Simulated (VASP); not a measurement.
# Al3Pd (P1) in VASP: relaxation of cell and atoms with PBE

Aim: the relaxation of cell and atoms of Al3Pd with PBE.

Program: VASP 6.6.1. These are calculated values, not measurements. Logs are shortened: lines on timing, memory, paths and dates and some standing lists are left out, and cuts for length are marked.

## (1) The cell of the first run

The typed cell holds 8 atoms: a = 2.995 Å, b = 5.082 Å, c = 8.528 Å, α = 85.45°, β = 78.90°, γ = 88.29°.

## (2) Relaxation of cell and atoms, PBE

The input, INCAR:

```
ALGO     = Normal         # electronic algorithm
EDIFF    = 1E-7           # SCF threshold, eV
EDIFFG   = -0.025         # ionic threshold
ENCUT    = 500            # plane-wave cutoff, eV
GGA      = PE             # functional
GGA_COMPAT= F            
IBRION   = 2              # ionic algorithm
ISIF     = 3              # what is computed and relaxed
ISMEAR   = 0              # smearing method
LASPH    = T              # aspherical terms in the spheres
LCHARG   = F              # write CHGCAR
LREAL    = F              # projectors in reciprocal space
LWAVE    = F              # write WAVECAR
NELM     = 120            # most SCF steps
NELMIN   = 4            
NSW      = 80             # ionic steps
PREC     = Accurate       # precision mode
SIGMA    = 0.2            # smearing width, eV
```

The input, KPOINTS:

```
k-points
0
Gamma
  8 4 4
```

The input, POSCAR:

```
Al3Pd
1.0
   -2.6155376490      1.4586858759      0.0194011393
   -2.6069805602     -4.3613841778     -0.0683503666
   -1.7481839533      0.1261843249      8.3462714380
Al Pd
6 2
Direct
    0.8923487303      0.6332146187      0.2347879947
    0.3535448203      0.1238233553      0.2363605536
    0.2621422579      0.7687867301      0.4958457902
    0.7509067225      0.2496079006      0.4941067732
    0.5929864668      0.8691737842      0.7599646135
    0.0989820124      0.3653088288      0.7679867788
    1.0273002873      1.0032307356      0.0045017406
    0.5217887025      0.4868540468      0.0064457555
```

Potentials or basis: VASP PAW PBE potentials, release 64 (Al, Pd).

The run is started by

```console
$ cat potpaw_PBE.64/Al/POTCAR potpaw_PBE.64/Pd/POTCAR > POTCAR
$ mpirun -np 1 vasp_std > vasp.out
```

OUTCAR:

```text
EDIFF = 1E-7
   EDIFFG = -0.025
   ENCUT = 500
   GGA = PE
   IBRION = 2
   ISIF = 3
   ISMEAR = 0
   LASPH = T
   LREAL = F
   NELM = 120
   NELMIN = 4
   NSW = 80
   PREC = Accurate

 ion  position               nearest neighbor table
   1  0.892  0.633  0.235-   8 2.58   8 2.59   7 2.59   3 2.75   4 2.81   3 2.81   2 2.89   2 2.90
                             2 2.93   2 3.09
   2  0.354  0.124  0.236-   7 2.49   8 2.57   7 2.63   4 2.67   3 2.72   4 2.82   1 2.89   1 2.90
                             1 2.93   1 3.09
   3  0.262  0.769  0.496-   5 2.72   2 2.72   1 2.75   5 2.78   1 2.81   4 2.84   4 2.88   6 2.95
                             4 2.98   4 3.09
   4  0.751  0.250  0.494-   2 2.67   1 2.81   2 2.82   6 2.83   5 2.84   6 2.84   3 2.84   3 2.88
                             3 2.98   3 3.09
   5  0.593  0.869  0.760-   7 2.55   3 2.72   8 2.73   3 2.78   7 2.80   4 2.84   6 2.88   6 2.94
                             6 2.98   6 2.99
   6  0.099  0.365  0.768-   8 2.51   7 2.60   8 2.71   4 2.83   4 2.84   5 2.88   5 2.94   3 2.95
                             5 2.98   5 2.99
   7  0.027  0.003  0.005-   2 2.49   5 2.55   1 2.59   6 2.60   2 2.63   5 2.80   8 2.85   8 2.91
                             8 2.97   8 3.07
   8  0.522  0.487  0.006-   6 2.51   2 2.57   1 2.58   1 2.59   6 2.71   5 2.73   7 2.85   7 2.91
                             7 2.97   7 3.07

  LATTYP: Found a triclinic cell.
 ALAT       =     2.9948586080
 B/A-ratio  =     1.9435768428
 C/A-ratio  =     2.8476550932
 COS(alpha) =     0.0298494123
 COS(beta)  =     0.1925690936
 COS(gamma) =     0.4883890415

  Lattice vectors:

 A1 = (   2.6155376490,  -1.4586858759,  -0.0194011393)
 A2 = (   0.0085570888,  -5.8200700537,  -0.0877515059)
 A3 = (   1.7481839533,  -0.1261843249,  -8.3462714380)

Analysis of symmetry for initial positions (statically):
=====================================================================
 Subroutine PRICEL returns:
 Original cell was already a primitive cell.

 Routine SETGRP: Setting up the symmetry group for a
 triclinic supercell.

 Subroutine GETGRP returns: Found  1 space group operations
 (whereof  1 operations were pure point group operations)
 out of a pool of  2 trial point group operations.

The static configuration has the point symmetry C_1 .

Analysis of symmetry for dynamics (positions and initial velocities):
=====================================================================
 Subroutine PRICEL returns:
 Original cell was already a primitive cell.

 Routine SETGRP: Setting up the symmetry group for a
 triclinic supercell.

 Subroutine GETGRP returns: Found  1 space group operations
[... 136 lines left out ...]
  volume/ion in A,a.u.               =      15.87       107.08
  Fermi-wavevector in a.u.,A,eV,Ry     =   1.095125  2.069487 16.317459  1.199299
  Thomas-Fermi vector in A             =   2.231443
   LORBIT       =      0    0 simple, 1 ext, 2 COOP (PROOUT), +10 PAW based schemes
   GGA     = PE    functional components
   LHFCALC =     F    Hartree Fock is set to
   AEXX    =    0.0000 exact exchange contribution
   IVDW    =     0    specifies the selected vdW correction
   LEPSILON=     F    determine dielectric tensor
   LRPA    =     F    only Hartree local field effects (RPA)
 conjugate gradient relaxation of ions
 non-spin polarized calculation
 Gauss-broadening in eV      SIGMA  =   0.20
  energy-cutoff  :      500.00
  volume of cell :      126.95
 maximum number of plane-waves:      3247
 NGX is ok and might be reduce to    24
   NGX = 11   NGY = 19   NGZ = 31

--------------------------------------- Ionic step        1  -------------------------------------------

 number of electron      37.9999998 magnetization

 Free energy of the ion-electron system (eV)
  ---------------------------------------------------
  ext. energy  EPLUGINS =         0.00000000
  ---------------------------------------------------
  free energy    TOTEN  =       -35.88314727 eV

  energy without entropy =      -35.84629105  energy(sigma->0) =      -35.86471916

------------------------ aborting loop because EDIFF is reached ----------------------------------------

  FORCE on cell =-STRESS in cart. coord.  units (eV):
  Direction    XX          YY          ZZ          XY          YZ          ZX
  --------------------------------------------------------------------------------------
  -------------------------------------------------------------------------------------
  Total       -0.6086368      2.5111395      0.8697068     -0.1339371     -1.6261343      0.1170675
  in kB       -7.6816084     31.6931029     10.9765736     -1.6904209    -20.5234483      1.4775089
  external PRESSURE =      11.6626894 kB  Pullay stress =       0.0000000 kB
[... 107 lines left out ...]
  FREE ENERGIE OF THE ION-ELECTRON SYSTEM (eV)
  ---------------------------------------------------
  free  energy   TOTEN  =       -36.0253904219 eV

  energy  without entropy=      -35.9901739822  energy(sigma->0) =      -36.00778220

[... ionic steps 4 to 11 ...]

--------------------------------------- Ionic step       12  -------------------------------------------

 number of electron      38.0000005 magnetization

------------------------ aborting loop because EDIFF is reached ----------------------------------------
[... 79 lines left out ...]
--------------------------------------- Ionic step       14  -------------------------------------------

 number of electron      38.0000005 magnetization

 Free energy of the ion-electron system (eV)
  ---------------------------------------------------
  ext. energy  EPLUGINS =         0.00000000
  ---------------------------------------------------
  free energy    TOTEN  =       -36.09271086 eV

  energy without entropy =      -36.05995622  energy(sigma->0) =      -36.07633354

 E-fermi :   8.5682     XC(G=0): -10.8987

 val. band max:        8.5297863359   @ k =  -0.1250   0.2500   0.0000
 cond. band min:       8.6111525689   @ k =   0.3750   0.0000   0.5000
 fundamental gap:      0.0813662331
 Fermi energy:         8.5681982989

 k-point     1 :       0.0000    0.0000    0.0000
  band No.  band energies     occupation
      1      -2.0478      2.00000
      2      -0.0889      2.00000
      3       0.8279      2.00000
      4       2.5475      2.00000
      5       3.0797      2.00000
      6       3.5568      2.00000
[... 637 lines left out ...]
     23      10.0592      0.00000
     24      10.7762      0.00000

 [... further k-points ...]
[... 5 lines left out ...]
  --------------------------------------------------------------------------------------
  -------------------------------------------------------------------------------------
  Total       -0.0035666     -0.0179844     -0.0910984     -0.0284324     -0.0005838      0.0158763
  in kB       -0.0448353     -0.2260816     -1.1451982     -0.3574239     -0.0073391      0.1995814
  external PRESSURE =      -0.4720384 kB  Pullay stress =       0.0000000 kB
[... 23 lines left out ...]
  FREE ENERGIE OF THE ION-ELECTRON SYSTEM (eV)
  ---------------------------------------------------
  free  energy   TOTEN  =       -36.0927108578 eV

  energy  without entropy=      -36.0599562201  energy(sigma->0) =      -36.07633354

 reached required accuracy - stopping structural energy minimisation
```

OSZICAR:

```text
N       E                     dE             d eps       ncg     rms          rms(c)
DAV:   1     0.130495814281E+03    0.13050E+03   -0.15405E+04  3264   0.132E+03
DAV:   2    -0.307112721823E+02   -0.16121E+03   -0.15489E+03  3840   0.227E+02
DAV:   3    -0.368762536259E+02   -0.61650E+01   -0.60566E+01  4200   0.415E+01
[... 139 lines left out ...]
DAV:   4    -0.360927135752E+02    0.12011E-04   -0.40403E-05  3952   0.361E-02    0.944E-03
DAV:   5    -0.360927115493E+02    0.20259E-05   -0.65219E-06  3920   0.186E-02    0.449E-03
DAV:   6    -0.360927109888E+02    0.56054E-06   -0.17723E-06  3848   0.110E-02    0.158E-03
DAV:   7    -0.360927108661E+02    0.12260E-06   -0.17077E-07  1984   0.427E-03    0.490E-04
DAV:   8    -0.360927108578E+02    0.83546E-08   -0.44415E-08  1784   0.167E-03
  14 F= -.36092711E+02 E0= -.36076334E+02  d E =-.365685E-03
```

Wall time 23 min (1 thread of Oxide Virtual Turin-like, shared host); peak memory 0.32 GiB.

Results:

```yaml
Free_energy: -36.0927 eV
Relaxed_volume: 15.93 Å³/atom
Relaxed_cell: a = 2.975 Å, b = 5.131 Å, c = 8.525 Å, α = 84.19°, β = 79.89°, γ = 89.86°
Space_group_after_relaxing_to_0.1_Å: R-3m (No. 166)
Energy_gained_by_relaxing: 26.2 meV/atom
Ionic_steps: 14
Pressure_after_relaxing: 0.0 GPa
Largest_force_after_relaxing: 0.021 eV/Å
Band_gap_on_the_k_mesh: zero (bands 19 and 20 overlap by 3.03 eV)
```

Forces on the atoms (eV/Å):
```
Al   0.017 -0.003 -0.002
Al   0.003 -0.006 -0.011
Al   0.009  0.011  0.014
Al  -0.007  0.017  0.010
Al   0.006 -0.005 -0.004
Al   0.000 -0.012  0.000
Pd  -0.018 -0.006 -0.004
Pd  -0.009  0.005 -0.003
```

Stress tensor (GPa, compression positive):
```
 0.00 -0.04  0.02
-0.04 -0.02  0.00
 0.02  0.00 -0.11
```

Step by step:
| step | energy change (eV) | largest force (eV/Å) | pressure (GPa) | volume (Å³) |
| --- | --- | --- | --- | --- |
| 1 | 0.0000 | 0.7526 | 1.17 | 126.95 |
| 2 | -0.1237 | 0.4224 | -1.17 | 129.06 |
| 3 | -0.1422 | 0.3122 | -2.30 | 130.29 |
| 4 | -0.1800 | 0.2867 | 0.91 | 126.54 |
| 5 | -0.1824 | 0.2759 | 0.25 | 127.25 |
| 6 | -0.1965 | 0.1632 | 0.22 | 127.19 |
| 7 | -0.2016 | 0.1163 | 0.24 | 127.12 |
| 8 | -0.2055 | 0.0700 | -0.22 | 127.66 |
| 9 | -0.2061 | 0.0594 | -0.49 | 127.99 |
| 10 | -0.2080 | 0.0435 | 0.04 | 127.42 |
| 11 | -0.2080 | 0.0434 | 0.04 | 127.43 |
| 12 | -0.2087 | 0.0344 | 0.04 | 127.39 |
| 13 | -0.2092 | 0.0399 | 0.05 | 127.33 |
| 14 | -0.2096 | 0.0211 | -0.05 | 127.45 |

Final structure:
```cif
data_structure
_symmetry_space_group_name_H-M 'P 1'
_symmetry_Int_Tables_number 1
_cell_length_a 2.9753
_cell_length_b 5.1308
_cell_length_c 8.5251
_cell_angle_alpha 84.189
_cell_angle_beta 79.894
_cell_angle_gamma 89.860
_cell_volume 127.45
loop_
_atom_site_label
_atom_site_type_symbol
_atom_site_fract_x
_atom_site_fract_y
_atom_site_fract_z
_atom_site_occupancy
Al1 Al 0.88385 0.62664 0.23552 1
Al2 Al 0.38176 0.12645 0.23565 1
Al3 Al 0.25091 0.75145 0.49984 1
Al4 Al 0.74747 0.25143 0.49985 1
Al5 Al 0.61896 0.87294 0.76453 1
Al6 Al 0.11840 0.37266 0.76447 1
Pd1 Pd 0.99907 0.99912 0.00012 1
Pd2 Pd 0.49958 0.49932 0.00003 1
```

The gap in the log of VASP goes by the Fermi energy; the results here count the filled bands.